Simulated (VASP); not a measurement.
# GaSb4 (Im-3m) in VASP: further runs

GaSb4 is run at these levels: PBE; tasks: single point, relaxation of cell and atoms.

All numbers are computed with VASP 6.6.1; they aren't measurements. Logs are shortened: lines on timing, memory, paths and dates and some standing lists are left out, and cuts for length are marked.

## 1. The cell of the first run

Symmetry: Im-3m, No. 229, cubic system. The conventional cell has a = 6.572 Å, b = 6.572 Å, c = 6.572 Å, α = 90.00°, β = 90.00°, γ = 90.00°. Within 3.7 Å of Ga (site symmetry m-3m) lie 8 Sb at 2.85 Å. Within 3.7 Å of Sb (site symmetry -3m) lie 2 Ga at 2.85 Å and 6 Sb at 3.29 Å.

The cell was generated, and may not be a known phase.

## 2. Single point, PBE

The input, INCAR:

```
ALGO = Normal
EDIFF = 1E-7
ENCUT = 520
GGA = PE
ISIF = 2
ISMEAR = 0
LASPH = True
LCHARG = False
LREAL = False
LWAVE = False
NBANDS = 24
NELM = 60
PREC = Accurate
SIGMA = 0.1
```

The input, KPOINTS:

```
k-points
0
Gamma
  4 4 4
```

The input, POSCAR:

```
GaSb4
1.0
   -3.2859233400      3.2859233400      3.2859233400
    3.2859233400     -3.2859233400      3.2859233400
    3.2859233400      3.2859233400     -3.2859233400
Ga Sb
1 4
Direct
    0.0000000000      0.0000000000      0.0000000000
    0.0000000000      0.0000000000      0.5000000000
    0.0000000000      0.5000000000      0.0000000000
    0.5000000000      0.0000000000      0.0000000000
    0.5000000000      0.5000000000      0.5000000000
```

Potentials or basis: VASP PAW PBE potentials, release 64 (Ga_d, Sb).

Launch:

```sh
cat potpaw_PBE.64/Ga_d/POTCAR potpaw_PBE.64/Sb/POTCAR > POTCAR
mpirun -np 1 vasp_std > vasp.out
```

OUTCAR:

```text
EDIFF = 1E-7
   ENCUT = 520
   GGA = PE
   ISIF = 2
   ISMEAR = 0
   LASPH = True
   LREAL = False
   NELM = 60
   PREC = Accurate

 ion  position               nearest neighbor table
   1  0.000  0.000  0.000-   2 2.85   3 2.85   4 2.85   5 2.85   2 2.85   3 2.85   4 2.85   5 2.85

   2  0.000  0.000  0.500-   1 2.85   1 2.85   4 3.29   5 3.29   3 3.29   3 3.29   4 3.29   5 3.29

   3  0.000  0.500  0.000-   1 2.85   1 2.85   4 3.29   5 3.29   2 3.29   2 3.29   5 3.29   4 3.29

   4  0.500  0.000  0.000-   1 2.85   1 2.85   3 3.29   5 3.29   5 3.29   2 3.29   2 3.29   3 3.29

   5  0.500  0.500  0.500-   1 2.85   1 2.85   3 3.29   4 3.29   4 3.29   3 3.29   2 3.29   2 3.29

  LATTYP: Found a body centered cubic cell.
 ALAT       =     6.5718466800

  Lattice vectors:

 A1 = (  -3.2859233400,   3.2859233400,   3.2859233400)
 A2 = (   3.2859233400,  -3.2859233400,   3.2859233400)
 A3 = (   3.2859233400,   3.2859233400,  -3.2859233400)

Analysis of symmetry for initial positions (statically):
=====================================================================
 Subroutine PRICEL returns:
 Original cell was already a primitive cell.

 Routine SETGRP: Setting up the symmetry group for a
 body centered cubic supercell.

 Subroutine GETGRP returns: Found 48 space group operations
 (whereof 48 operations were pure point group operations)
 out of a pool of 48 trial point group operations.

The static configuration has the point symmetry O_h .

Analysis of symmetry for dynamics (positions and initial velocities):
=====================================================================
 Subroutine PRICEL returns:
 Original cell was already a primitive cell.

 Routine SETGRP: Setting up the symmetry group for a
 body centered cubic supercell.

 Subroutine GETGRP returns: Found 48 space group operations
 (whereof 48 operations were pure point group operations)
 out of a pool of 48 trial point group operations.

The dynamic configuration has the point symmetry O_h .

 Subroutine INISYM returns: Found 48 space group operations
 (whereof 48 operations are pure point group operations),
 and found     1 'primitive' translations

----------------------------------------------------------------------------------------

                                     Primitive cell

  volume of cell :     141.9163

  direct lattice vectors                    reciprocal lattice vectors
    -3.285923340  3.285923340  3.285923340     0.000000000  0.152164232  0.152164232
     3.285923340 -3.285923340  3.285923340     0.152164232  0.000000000  0.152164232
     3.285923340  3.285923340 -3.285923340     0.152164232  0.152164232  0.000000000

  length of vectors
     5.691386175  5.691386175  5.691386175     0.215192720  0.215192720  0.215192720

  position of ions in fractional coordinates (direct lattice)
     0.000000000  0.000000000  0.000000000
     0.000000000  0.000000000  0.500000000
     0.000000000  0.500000000  0.000000000
     0.500000000  0.000000000  0.000000000
     0.500000000  0.500000000  0.500000000

  ion indices of the primitive-cell ions
   primitive index   ion index
                 1           1
                 2           2
                 3           3
                 4           4
                 5           5

----------------------------------------------------------------------------------------

 KPOINTS: k-points

Automatic generation of k-mesh.
 Grid dimensions read from file:
 generate k-points for:    4    4    4

 Generating k-lattice:

  Cartesian coordinates                     Fractional coordinates (reciprocal lattice)
     0.000000000  0.038041058  0.038041058     0.250000000  0.000000000  0.000000000
     0.038041058  0.000000000  0.038041058     0.000000000  0.250000000  0.000000000
     0.038041058  0.038041058  0.000000000     0.000000000  0.000000000  0.250000000

  Length of vectors
     0.053798180  0.053798180  0.053798180

  Shift w.r.t. Gamma in fractional coordinates (k-lattice)
     0.000000000  0.000000000  0.000000000

 Subroutine IBZKPT returns following result:
 ===========================================

 Found      8 irreducible k-points:

 Following reciprocal coordinates:
            Coordinates               Weight
  0.000000  0.000000  0.000000      1.000000
  0.250000  0.000000  0.000000     12.000000
  0.500000  0.000000  0.000000      6.000000
  0.250000  0.250000  0.000000     24.000000
  0.250000  0.250000  0.250000      2.000000
 -0.250000  0.250000  0.250000      6.000000
  0.500000  0.500000  0.250000     12.000000
  0.500000  0.500000  0.500000      1.000000
   k-points           NKPTS =      8   k-points in BZ     NKDIM =      8   number of bands    NBANDS=     24
   number of dos      NEDOS =    301   number of ions     NIONS =      5
   total plane-waves  NPLWV =  74088
   dimension x,y,z NGX =    42 NGY =   42 NGZ =   42
   dimension x,y,z NGXF=    84 NGYF=   84 NGZF=   84
   ions per type =               1   4
   NGX,Y,Z   is equivalent  to a cutoff of  12.27, 12.27, 12.27 a.u.
   NGXF,Y,Z  is equivalent  to a cutoff of  24.54, 24.54, 24.54 a.u.
 SYSTEM =  unknown system
   PREC   = accura    normal or accurate (medium, high low for compatibility)
   ISTART =      0    job   : 0-new  1-cont  2-samecut
   ICHARG =      2    charge: 1-file 2-atom 10-const
   ISPIN  =      1    spin polarized calculation?
   LNONCOLLINEAR =      F non collinear calculations
   LSORBIT =      F    spin-orbit coupling
   LASPH  =      T    aspherical Exc in radial PAW
   ENCUT  =  520.0 eV  38.22 Ry    6.18 a.u.  10.58 10.58 10.58*2*pi/ulx,y,z
   NELM   =     60;   NELMIN=  2; NELMDL= -5     # of ELM steps
   EDIFF  = 0.1E-06   stopping-criterion for ELM
   LREAL  =      F    real-space projection
   EDIFFG = 0.1E-05   stopping-criterion for IOM
   NSW    =      0    number of steps for IOM
   IBRION =     -1    ionic relax: 0-MD 1-quasi-New 2-CG
   NFREE  =      0    steps in history (QN), initial steepest desc. (CG)
   ISIF   =      2    stress and relaxation
   ISYM   =      2    0-nonsym 1-usesym 2-fastsym
   POTIM  = 0.5000    time-step for ionic-motion
   TEBEG  =    0.0;   TEEND  =   0.0 temperature during run
   PSTRESS=    0.0 pullay stress
   NELECT =      33.0000    total number of electrons
   NUPDOWN=      -1.0000    fix difference up-down
   EMIN   =  10.00;   EMAX   =-10.00  energy-range for DOS
   EFERMI =   0.00;   METHOD = LEGACY
   ISMEAR =     0;   SIGMA  =   0.10  broadening in eV -4-tet -1-fermi 0-gaus
   EFERMI_NEDOS =   21; number of points for ismear=-14 and -15
   IALGO  =     38    algorithm
   IMIX   =      4    mixing-type and parameters
     AMIX     =   0.40;   BMIX     =  1.00
     AMIX_MAG =   1.60;   BMIX_MAG =  1.00
  volume/ion in A,a.u.               =      28.38       191.54
  Fermi-wavevector in a.u.,A,eV,Ry     =   1.006705  1.902396 13.788881  1.013454
  Thomas-Fermi vector in A             =   2.139464
   LORBIT       =      0    0 simple, 1 ext, 2 COOP (PROOUT), +10 PAW based schemes
   GGA     = PE    functional components
   LHFCALC =     F    Hartree Fock is set to
   AEXX    =    0.0000 exact exchange contribution
   IVDW    =     0    specifies the selected vdW correction
   LEPSILON=     F    determine dielectric tensor
   LRPA    =     F    only Hartree local field effects (RPA)
 non-spin polarized calculation
 Gauss-broadening in eV      SIGMA  =   0.10
  energy-cutoff  :      520.00
  volume of cell :      141.92
 maximum number of plane-waves:      3884
   NGX = 21   NGY = 21   NGZ = 21

 number of electron      32.9999987 magnetization

 Free energy of the ion-electron system (eV)
  ---------------------------------------------------
  ext. energy  EPLUGINS =         0.00000000
  ---------------------------------------------------
  free energy    TOTEN  =       -18.25164147 eV

  energy without entropy =      -18.23601683  energy(sigma->0) =      -18.24382915

 E-fermi :   6.7425     XC(G=0):  -9.6318

 val. band max:        6.6518212764   @ k =   0.2500   0.2500   0.0000
 cond. band min:       6.8411386743   @ k =   0.5000   0.0000   0.0000
 fundamental gap:      0.1893173979
 Fermi energy:         6.7425152303

 k-point     1 :       0.0000    0.0000    0.0000
  band No.  band energies     occupation
      1      -8.6091      2.00000
      2      -8.6091      2.00000
      3      -8.6091      2.00000
      4      -8.5526      2.00000
      5      -8.5526      2.00000
      6      -5.7041      2.00000
[... 16 lines left out ...]
     23      12.1478      0.00000
     24      12.1478      0.00000

 k-point     2 :       0.2500    0.0000    0.0000
  band No.  band energies     occupation
      1      -8.6102      2.00000
      2      -8.6082      2.00000
      3      -8.6051      2.00000
      4      -8.5536      2.00000
      5      -8.5535      2.00000
      6      -5.3150      2.00000
[... 16 lines left out ...]
     23      10.2774      0.00000
     24      11.3787      0.00000

 k-point     3 :       0.5000    0.0000    0.0000
  band No.  band energies     occupation
      1      -8.6112      2.00000
      2      -8.6075      2.00000
      3      -8.6011      2.00000
      4      -8.5546      2.00000
      5      -8.5544      2.00000
      6      -4.4154      2.00000
[... 16 lines left out ...]
     23      10.1860      0.00000
     24      11.8162      0.00000

 k-point     4 :       0.2500    0.2500    0.0000
  band No.  band energies     occupation
      1      -8.6101      2.00000
      2      -8.6067      2.00000
      3      -8.6030      2.00000
      4      -8.5545      2.00000
      5      -8.5544      2.00000
      6      -4.5823      2.00000
[... 16 lines left out ...]
     23      11.1664      0.00000
     24      11.5568      0.00000

 k-point     5 :       0.2500    0.2500    0.2500
  band No.  band energies     occupation
      1      -8.6070      2.00000
      2      -8.6070      2.00000
      3      -8.6070      2.00000
      4      -8.5544      2.00000
      5      -8.5544      2.00000
      6      -4.0270      2.00000
[... 16 lines left out ...]
     23      11.8566      0.00000
     24      11.8566      0.00000

 k-point     6 :      -0.2500    0.2500    0.2500
  band No.  band energies     occupation
      1      -8.6064      2.00000
      2      -8.6064      2.00000
      3      -8.6055      2.00000
      4      -8.5547      2.00000
      5      -8.5545      2.00000
      6      -4.9399      2.00000
[... 16 lines left out ...]
     23      11.2898      0.00000
     24      11.4014      0.00000

 k-point     7 :       0.5000    0.5000    0.2500
  band No.  band energies     occupation
      1      -8.6068      2.00000
      2      -8.6048      2.00000
      3      -8.6017      2.00000
      4      -8.5557      2.00000
      5      -8.5556      2.00000
      6      -4.0652      2.00000
[... 16 lines left out ...]
     23      10.3041      0.00000
     24      10.8867      0.00000

 k-point     8 :       0.5000    0.5000    0.5000
  band No.  band energies     occupation
      1      -8.6023      2.00000
      2      -8.6023      2.00000
      3      -8.6023      2.00000
      4      -8.5568      2.00000
      5      -8.5568      2.00000
      6      -3.4323      2.00000
[... 16 lines left out ...]
     23      10.6407      0.00000
     24      10.6407      0.00000

------------------------ aborting loop because EDIFF is reached ----------------------------------------

  FORCE on cell =-STRESS in cart. coord.  units (eV):
  Direction    XX          YY          ZZ          XY          YZ          ZX
  --------------------------------------------------------------------------------------
  -------------------------------------------------------------------------------------
  Total        2.4588489      2.4588489      2.4588489      0.0000000     -0.0000000     -0.0000000
  in kB       27.7594047     27.7594047     27.7594047      0.0000000     -0.0000000     -0.0000000
  external PRESSURE =      27.7594047 kB  Pullay stress =       0.0000000 kB

 VOLUME and BASIS-vectors are now :
 -----------------------------------------------------------------------------
  energy-cutoff  :      520.00
  volume of cell :      141.92
      direct lattice vectors                 reciprocal lattice vectors
    -3.285923340  3.285923340  3.285923340     0.000000000  0.152164232  0.152164232
     3.285923340 -3.285923340  3.285923340     0.152164232  0.000000000  0.152164232
     3.285923340  3.285923340 -3.285923340     0.152164232  0.152164232  0.000000000

 POSITION                                       TOTAL-FORCE (eV/Angst)
 -----------------------------------------------------------------------------------
      0.00000      0.00000      0.00000        -0.000000      0.000000      0.000000
      1.64296      1.64296     -1.64296         0.000000     -0.000000      0.000000
      1.64296     -1.64296      1.64296        -0.000000      0.000000     -0.000000
     -1.64296      1.64296      1.64296         0.000000     -0.000000      0.000000
      1.64296      1.64296      1.64296         0.000000      0.000000     -0.000000
 -----------------------------------------------------------------------------------
    total drift:                               -0.000000     -0.000000      0.000000

  FREE ENERGIE OF THE ION-ELECTRON SYSTEM (eV)
  ---------------------------------------------------
  free  energy   TOTEN  =       -18.2516414736 eV

  energy  without entropy=      -18.2360168297  energy(sigma->0) =      -18.24382915
```

Run time: 31 s. Hardware: 1 thread of Intel Xeon Platinum 8259CL at 2.50GHz (Skylake/Cascade Lake), shared host; peak memory 0.25 GiB.

What came out:

* Free energy: -18.2516 eV
* Pressure: 2.8 GPa
* Band gap on the k mesh: zero (an odd number of electrons rules out a gap without spin polarisation)

Caveat: spin-orbit coupling is left out, which moves the levels of the heavy elements; an odd number of electrons without spin polarisation forces a metal; a magnetic or distorted state may lie lower.

## 3. Single point, PBE

This run uses another cell than the first one, of 29.76 Å³/atom.

The input, INCAR:

```
PREC = Accurate
ENCUT = 520
EDIFF = 1E-6
ISMEAR = 0
SIGMA = 0.1
LREAL = F
LASPH = T
NELM = 60
ALGO = Normal
ISIF = 2
LWAVE = F
LCHARG = F
GGA = PE
NBANDS = 24
```

The input, KPOINTS:

```
Automatic mesh
0
Gamma
  8 8 8
```

POSCAR: that of step 2 with these lines changed.

```diff
@@ -2,5 +2,5 @@
 1.0
-   -3.2859233400      3.2859233400      3.2859233400
-    3.2859233400     -3.2859233400      3.2859233400
-    3.2859233400      3.2859233400     -3.2859233400
+   -3.3383641255      3.3383641255      3.3383641255
+    3.3383641255     -3.3383641255      3.3383641255
+    3.3383641255      3.3383641255     -3.3383641255
 Ga Sb
```

Potentials or basis: VASP PAW PBE potentials, release 64 (Ga_d, Sb).

Launch:

```sh
cat potpaw_PBE.64/Ga_d/POTCAR potpaw_PBE.64/Sb/POTCAR > POTCAR
mpirun -np 1 vasp_std > vasp.out
```

Wall time 84 s (1 thread of Intel Xeon Platinum 8259CL at 2.50GHz (Skylake/Cascade Lake), shared host); peak memory 0.36 GiB.

It converged, with:

- Free energy: -18.3216 eV
- Pressure: 0.0 GPa
- Band gap on the k mesh: zero (an odd number of electrons rules out a gap without spin polarisation)

Levels at points of the mesh, in eV from the Fermi level:
| k point | band 12 | band 13 | band 14 | band 15 | band 16 | band 17 | band 18 | band 19 | band 20 | band 21 |
| --- | --- | --- | --- | --- | --- | --- | --- | --- | --- | --- |
| (0.00, 0.00, 0.00) | -4.59 | -3.99 | -3.00 | -3.00 | -3.00 | 1.75 | 1.75 | 1.75 | 2.32 | 2.32 |
| (0.50, 0.00, 0.00) | -2.37 | -2.09 | -1.33 | -1.12 | -0.97 | -0.31 | 0.19 | 0.62 | 1.52 | 2.25 |
| (0.50, 0.50, 0.50) | -4.60 | -1.85 | -1.85 | -1.85 | 1.92 | 1.92 | 1.92 | 2.41 | 3.25 | 3.25 |

Caveat: spin-orbit coupling is left out, which moves the levels of the heavy elements; an odd number of electrons without spin polarisation forces a metal; a magnetic or distorted state may lie lower.

[end of part 1 of 2]

The gap in the log of VASP goes by the Fermi energy; the results here count the filled bands.